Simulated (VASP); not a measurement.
# Li2SiN3 (P6/mmm) in VASP: single point with PBE

Aim: the single point of Li2SiN3 with PBE.

Everything below comes from runs of VASP 6.6.1. Logs are shortened: lines on timing, memory, paths and dates and some standing lists are left out, and cuts for length are marked.

## 1. The cell of the first run

It takes space group P6/mmm (No. 191, hexagonal). Conventional cell: a = 4.465 Å, b = 4.465 Å, c = 3.090 Å, α = 90.00°, β = 90.00°, γ = 120.00°. Within 2.7 Å of Li (site symmetry -6m2) lie 6 N at 2.01 Å and 3 Si at 2.58 Å and 3 Li at 2.58 Å. Si (site symmetry 6/mmm) has 6 Li at 2.58 Å and 12 N at 2.72 Å and 2 Si at 3.09 Å within 3.4 Å. N (site symmetry mmm) has 4 Li at 2.01 Å and 4 N at 2.23 Å and 4 Si at 2.72 Å within 2.8 Å.

The cell was generated, and may not be a known phase.

## 2. Single point, PBE

File INCAR:

```
PREC = Accurate ; ENCUT = 750
EDIFF = 1E-6 ; ISMEAR = 0
SIGMA = 0.2 ; LREAL = False
LASPH = True ; NELM = 120
ALGO = Normal ; ISIF = 2
LWAVE = False ; LCHARG = True
GGA = PE ; LELF = True
LVHAR = True ; NBANDS = 22
GGA_COMPAT = False
```

File KPOINTS:

```
Automatic mesh
0
Gamma
  4 4 6
```

File POSCAR:

```
Li2SiN3
1.0
    4.4653581398     -0.0000000025      0.0000000000
   -2.2326790677      3.8671135873      0.0000000000
    0.0000000000      0.0000000000      3.0900536461
Li Si N
2 1 3
Direct
    0.3333333333      0.6666666667      0.0000000000
    0.6666666667      0.3333333333      0.0000000000
    0.0000000000      0.0000000000      0.0000000000
    0.5000000000      0.0000000000      0.5000000000
    0.5000000000      0.5000000000      0.5000000000
    0.0000000000      0.5000000000      0.5000000000
```

Potentials or basis: VASP PAW PBE potentials, release 64 (Li_sv, Si, N).

Started as:

```sh
cat potpaw_PBE.64/Li_sv/POTCAR potpaw_PBE.64/Si/POTCAR potpaw_PBE.64/N/POTCAR > POTCAR
mpirun -np 1 vasp_std > vasp.out
```

OUTCAR:

```text
PREC = Accurate
   ENCUT = 750
   EDIFF = 1E-6
   ISMEAR = 0
   LREAL = False
   LASPH = True
   NELM = 120
   ISIF = 2
   GGA = PE

 ion  position               nearest neighbor table
   1  0.333  0.667  0.000-   4 2.01   4 2.01   6 2.01   6 2.01   5 2.01   5 2.01   3 2.58   2 2.58
                             2 2.58   3 2.58   3 2.58   2 2.58
   2  0.667  0.333  0.000-   4 2.01   4 2.01   6 2.01   6 2.01   5 2.01   5 2.01   3 2.58   1 2.58
                             1 2.58   3 2.58   3 2.58   1 2.58
   3  0.000  0.000  0.000-   1 2.58   2 2.58   1 2.58   2 2.58   2 2.58   1 2.58
   4  0.500  0.000  0.500-   1 2.01   2 2.01   1 2.01   2 2.01
   5  0.500  0.500  0.500-   1 2.01   2 2.01   1 2.01   2 2.01
   6  0.000  0.500  0.500-   1 2.01   2 2.01   1 2.01   2 2.01

  LATTYP: Found a hexagonal cell.
 ALAT       =     4.4653581398
 C/A-ratio  =     0.6920057808

  Lattice vectors:

 A1 = (   4.4653581398,  -0.0000000025,   0.0000000000)
 A2 = (  -2.2326790677,   3.8671135873,   0.0000000000)
 A3 = (   0.0000000000,   0.0000000000,   3.0900536461)

Analysis of symmetry for initial positions (statically):
=====================================================================
 Subroutine PRICEL returns:
 Original cell was already a primitive cell.

 Routine SETGRP: Setting up the symmetry group for a
 hexagonal supercell.

 Subroutine GETGRP returns: Found 24 space group operations
 (whereof 24 operations were pure point group operations)
 out of a pool of 24 trial point group operations.

The static configuration has the point symmetry D_6h.

Analysis of symmetry for dynamics (positions and initial velocities):
=====================================================================
 Subroutine PRICEL returns:
 Original cell was already a primitive cell.

 Routine SETGRP: Setting up the symmetry group for a
 hexagonal supercell.

 Subroutine GETGRP returns: Found 24 space group operations
 (whereof 24 operations were pure point group operations)
 out of a pool of 24 trial point group operations.

The dynamic configuration has the point symmetry D_6h.

 Subroutine INISYM returns: Found 24 space group operations
 (whereof 24 operations are pure point group operations),
 and found     1 'primitive' translations

----------------------------------------------------------------------------------------

                                     Primitive cell

  volume of cell :      53.3592

  direct lattice vectors                    reciprocal lattice vectors
     4.465358140 -0.000000003  0.000000000     0.223946203  0.129295400  0.000000000
    -2.232679068  3.867113587  0.000000000     0.000000000  0.258590801  0.000000000
     0.000000000  0.000000000  3.090053646     0.000000000  0.000000000  0.323618977

  length of vectors
     4.465358140  4.465358140  3.090053646     0.258590801  0.258590801  0.323618977

  position of ions in fractional coordinates (direct lattice)
     0.333333333  0.666666667  0.000000000
     0.666666667  0.333333333  0.000000000
     0.000000000  0.000000000  0.000000000
     0.500000000  0.000000000  0.500000000
     0.500000000  0.500000000  0.500000000
     0.000000000  0.500000000  0.500000000

  ion indices of the primitive-cell ions
   primitive index   ion index
                 1           1
                 2           2
                 3           3
                 4           4
                 5           5
                 6           6

----------------------------------------------------------------------------------------

 KPOINTS: Automatic mesh

Automatic generation of k-mesh.
 Grid dimensions read from file:
 generate k-points for:    4    4    6

 Generating k-lattice:

  Cartesian coordinates                     Fractional coordinates (reciprocal lattice)
     0.055986551  0.032323850  0.000000000     0.250000000  0.000000000  0.000000000
     0.000000000  0.064647700  0.000000000     0.000000000  0.250000000  0.000000000
     0.000000000  0.000000000  0.053936496     0.000000000  0.000000000  0.166666667

  Length of vectors
     0.064647700  0.064647700  0.053936496

  Shift w.r.t. Gamma in fractional coordinates (k-lattice)
     0.000000000  0.000000000  0.000000000

 Subroutine IBZKPT returns following result:
 ===========================================

 Found     16 irreducible k-points:

 Following reciprocal coordinates:
            Coordinates               Weight
  0.000000  0.000000  0.000000      1.000000
  0.250000  0.000000  0.000000      6.000000
  0.500000  0.000000  0.000000      3.000000
  0.250000  0.250000  0.000000      6.000000
  0.000000  0.000000  0.166667      2.000000
  0.250000  0.000000  0.166667     12.000000
[... 8 lines left out ...]
  0.500000  0.000000  0.500000      3.000000
  0.250000  0.250000  0.500000      6.000000
   k-points           NKPTS =     16   k-points in BZ     NKDIM =     16   number of bands    NBANDS=     22
   number of dos      NEDOS =    301   number of ions     NIONS =      6
   total plane-waves  NPLWV =  44800
   dimension x,y,z NGX =    40 NGY =   40 NGZ =   28
   dimension x,y,z NGXF=    80 NGYF=   80 NGZF=   56
   ions per type =               2   1   3
   NGX,Y,Z   is equivalent  to a cutoff of  14.89, 14.89, 15.06 a.u.
   NGXF,Y,Z  is equivalent  to a cutoff of  29.78, 29.78, 30.13 a.u.
 SYSTEM =  unknown system
   PREC   = accura    normal or accurate (medium, high low for compatibility)
   ISTART =      0    job   : 0-new  1-cont  2-samecut
   ICHARG =      2    charge: 1-file 2-atom 10-const
   ISPIN  =      1    spin polarized calculation?
   LNONCOLLINEAR =      F non collinear calculations
   LSORBIT =      F    spin-orbit coupling
   LASPH  =      T    aspherical Exc in radial PAW
   ENCUT  =  750.0 eV  55.12 Ry    7.42 a.u.   9.97  9.97  6.90*2*pi/ulx,y,z
   NELM   =    120;   NELMIN=  2; NELMDL= -5     # of ELM steps
   EDIFF  = 0.1E-05   stopping-criterion for ELM
   LREAL  =      F    real-space projection
   EDIFFG = 0.1E-04   stopping-criterion for IOM
   NSW    =      0    number of steps for IOM
   IBRION =     -1    ionic relax: 0-MD 1-quasi-New 2-CG
   NFREE  =      0    steps in history (QN), initial steepest desc. (CG)
   ISIF   =      2    stress and relaxation
   ISYM   =      2    0-nonsym 1-usesym 2-fastsym
   POTIM  = 0.5000    time-step for ionic-motion
   TEBEG  =    0.0;   TEEND  =   0.0 temperature during run
   PSTRESS=    0.0 pullay stress
   NELECT =      25.0000    total number of electrons
   NUPDOWN=      -1.0000    fix difference up-down
   EMIN   =  10.00;   EMAX   =-10.00  energy-range for DOS
   EFERMI =   0.00;   METHOD = LEGACY
   ISMEAR =     0;   SIGMA  =   0.20  broadening in eV -4-tet -1-fermi 0-gaus
   EFERMI_NEDOS =   21; number of points for ismear=-14 and -15
   IALGO  =     38    algorithm
   IMIX   =      4    mixing-type and parameters
     AMIX     =   0.40;   BMIX     =  1.00
     AMIX_MAG =   1.60;   BMIX_MAG =  1.00
  volume/ion in A,a.u.               =       8.89        60.01
  Fermi-wavevector in a.u.,A,eV,Ry     =   1.271506  2.402798 21.996914  1.616728
  Thomas-Fermi vector in A             =   2.404435
   LORBIT       =      0    0 simple, 1 ext, 2 COOP (PROOUT), +10 PAW based schemes
   GGA     = PE    functional components
   LHFCALC =     F    Hartree Fock is set to
   AEXX    =    0.0000 exact exchange contribution
   IVDW    =     0    specifies the selected vdW correction
   LEPSILON=     F    determine dielectric tensor
   LRPA    =     F    only Hartree local field effects (RPA)
 non-spin polarized calculation
 Gauss-broadening in eV      SIGMA  =   0.20
  energy-cutoff  :      750.00
  volume of cell :       53.36
 maximum number of plane-waves:      2508
 NGX is ok and might be reduce to    40

 number of electron      24.9999997 magnetization

 Free energy of the ion-electron system (eV)
  ---------------------------------------------------
  ext. energy  EPLUGINS =         0.00000000
  ---------------------------------------------------
  free energy    TOTEN  =       -27.26560809 eV

  energy without entropy =      -27.23842775  energy(sigma->0) =      -27.25201792

 E-fermi :   5.5005     XC(G=0): -11.1998

 val. band max:        5.4877626627   @ k =   0.2500   0.2500   0.0000
 cond. band min:       5.6146856193   @ k =   0.5000   0.0000   0.0000
 fundamental gap:      0.1269229566
 Fermi energy:         5.5005199682

 k-point     1 :       0.0000    0.0000    0.0000
  band No.  band energies     occupation
      1     -38.2827      2.00000
      2     -38.2084      2.00000
      3     -10.5776      2.00000
      4      -6.2934      2.00000
      5      -6.2934      2.00000
      6      -0.4803      2.00000
[... 14 lines left out ...]
     21      13.4679      0.00000
     22      18.3795      0.00000

 k-point     2 :       0.2500    0.0000    0.0000
  band No.  band energies     occupation
      1     -38.2731      2.00000
      2     -38.2178      2.00000
      3     -10.1782      2.00000
      4      -7.2450      2.00000
      5      -6.4678      2.00000
      6      -1.9826      2.00000
[... 14 lines left out ...]
     21      14.9553      0.00000
     22      18.9670      0.00000

 k-point     3 :       0.5000    0.0000    0.0000
  band No.  band energies     occupation
      1     -38.2577      2.00000
      2     -38.2330      2.00000
      3      -9.3354      2.00000
      4      -8.5383      2.00000
      5      -6.6239      2.00000
      6      -2.5484      2.00000
[... 14 lines left out ...]
     21      17.4209      0.00000
     22      17.9868      0.00000

 k-point     4 :       0.2500    0.2500    0.0000
  band No.  band energies     occupation
      1     -38.2577      2.00000
      2     -38.2330      2.00000
      3      -9.4459      2.00000
      4      -8.1914      2.00000
      5      -7.0201      2.00000
      6      -2.0157      2.00000
[... 14 lines left out ...]
     21      16.6433      0.00000
     22      18.3668      0.00000

 k-point     5 :       0.0000    0.0000    0.1667
  band No.  band energies     occupation
      1     -38.2791      2.00000
      2     -38.2058      2.00000
      3     -10.4801      2.00000
      4      -6.1530      2.00000
      5      -6.1530      2.00000
      6      -0.9105      2.00000
[... 14 lines left out ...]
     21      14.5417      0.00000
     22      18.4946      0.00000

 k-point     6 :       0.2500    0.0000    0.1667
  band No.  band energies     occupation
      1     -38.2697      2.00000
      2     -38.2151      2.00000
      3     -10.0835      2.00000
      4      -7.1232      2.00000
      5      -6.3166      2.00000
      6      -1.8564      2.00000
[... 14 lines left out ...]
     21      15.3628      0.00000
     22      18.4442      0.00000

 k-point     7 :       0.5000    0.0000    0.1667
  band No.  band energies     occupation
      1     -38.2545      2.00000
      2     -38.2301      2.00000
      3      -9.2645      2.00000
      4      -8.4001      2.00000
      5      -6.4641      2.00000
      6      -2.3383      2.00000
[... 124 lines left out ...]
      6      -1.4132      2.00000
[... 14 lines left out ...]
     21      17.1203      0.00000
     22      17.7350      0.00000

 k-point    13 :       0.0000    0.0000    0.5000
  band No.  band energies     occupation
      1     -38.2685      2.00000
      2     -38.1980      2.00000
      3     -10.1551      2.00000
      4      -5.6694      2.00000
      5      -5.6694      2.00000
      6      -2.1556      2.00000
[... 14 lines left out ...]
     21      18.8190      0.00000
     22      19.2177      0.00000

 k-point    14 :       0.2500    0.0000    0.5000
  band No.  band energies     occupation
      1     -38.2595      2.00000
      2     -38.2069      2.00000
      3      -9.7709      2.00000
      4      -6.7122      2.00000
      5      -5.7900      2.00000
      6      -1.8016      2.00000
[... 14 lines left out ...]
     21      17.4706      0.00000
     22      18.6793      0.00000

 k-point    15 :       0.5000    0.0000    0.5000
  band No.  band energies     occupation
      1     -38.2449      2.00000
      2     -38.2214      2.00000
      3      -9.0339      2.00000
      4      -7.9348      2.00000
      5      -5.9019      2.00000
      6      -1.1970      2.00000
[... 14 lines left out ...]
     21      15.8922      0.00000
     22      18.2695      0.00000

 k-point    16 :       0.2500    0.2500    0.5000
  band No.  band energies     occupation
      1     -38.2449      2.00000
      2     -38.2214      2.00000
      3      -9.0800      2.00000
      4      -7.7911      2.00000
      5      -6.0724      2.00000
      6      -1.2291      2.00000
[... 14 lines left out ...]
     21      16.3924      0.00000
     22      17.5230      0.00000

------------------------ aborting loop because EDIFF is reached ----------------------------------------

  FORCE on cell =-STRESS in cart. coord.  units (eV):
  Direction    XX          YY          ZZ          XY          YZ          ZX
  --------------------------------------------------------------------------------------
  -------------------------------------------------------------------------------------
  Total       -0.2204989     -0.2204989      0.0363351     -0.0000000      0.0000000      0.0000000
  in kB       -6.6207583     -6.6207583      1.0910065     -0.0000000      0.0000000      0.0000000
  external PRESSURE =      -4.0501700 kB  Pullay stress =       0.0000000 kB

 VOLUME and BASIS-vectors are now :
 -----------------------------------------------------------------------------
  energy-cutoff  :      750.00
  volume of cell :       53.36
      direct lattice vectors                 reciprocal lattice vectors
     4.465358140 -0.000000003  0.000000000     0.223946203  0.129295400  0.000000000
    -2.232679068  3.867113587  0.000000000     0.000000000  0.258590801  0.000000000
     0.000000000  0.000000000  3.090053646     0.000000000  0.000000000  0.323618977

 POSITION                                       TOTAL-FORCE (eV/Angst)
 -----------------------------------------------------------------------------------
      0.00000      2.57808      0.00000         0.000000      0.000000      0.000000
      2.23268      1.28904      0.00000        -0.000000     -0.000000      0.000000
      0.00000      0.00000      0.00000         0.000000      0.000000      0.000000
      2.23268     -0.00000      1.54503         0.000000      0.000000      0.000000
      1.11634      1.93356      1.54503         0.000000      0.000000      0.000000
     -1.11634      1.93356      1.54503         0.000000      0.000000      0.000000
 -----------------------------------------------------------------------------------
    total drift:                                0.000000     -0.000000     -0.000000

  FREE ENERGIE OF THE ION-ELECTRON SYSTEM (eV)
  ---------------------------------------------------
  free  energy   TOTEN  =       -27.2656080924 eV

  energy  without entropy=      -27.2384277454  energy(sigma->0) =      -27.25201792
```

Run time: 33 s. Hardware: 1 thread of Intel Xeon 8481C, shared host; peak memory 0.2 GiB.

Results:

| Quantity | Value |
| --- | --- |
| Free energy | -27.2656 eV |
| Pressure | -0.4 GPa |
| Band gap on the k mesh | zero (an odd number of electrons rules out a gap without spin polarisation) |

Levels at points of the mesh, in eV from the Fermi level:
```tsv
k point	band 8	band 9	band 10	band 11	band 12	band 13	band 14	band 15	band 16	band 17
(0.00, 0.00, 0.00)	-5.32	-5.32	-3.10	0.21	0.21	2.24	2.89	2.89	4.75	4.75
(0.50, 0.00, 0.00)	-2.64	-2.04	-1.22	-1.13	-0.79	0.11	0.40	1.49	2.98	3.91
(0.00, 0.00, 0.50)	-3.79	-3.79	-2.61	-2.61	-0.64	-0.40	0.72	0.72	2.41	3.30
(0.50, 0.00, 0.50)	-4.94	-3.44	-2.04	-1.45	-1.21	-0.60	-0.46	2.94	3.12	3.16
```

Caveat: the k points lie up to 0.41 Å⁻¹ apart, too coarse for converged energies and pressures of a metal; an odd number of electrons without spin polarisation forces a metal; a magnetic or distorted state may lie lower.

The gap in the log of VASP goes by the Fermi energy; the results here count the filled bands.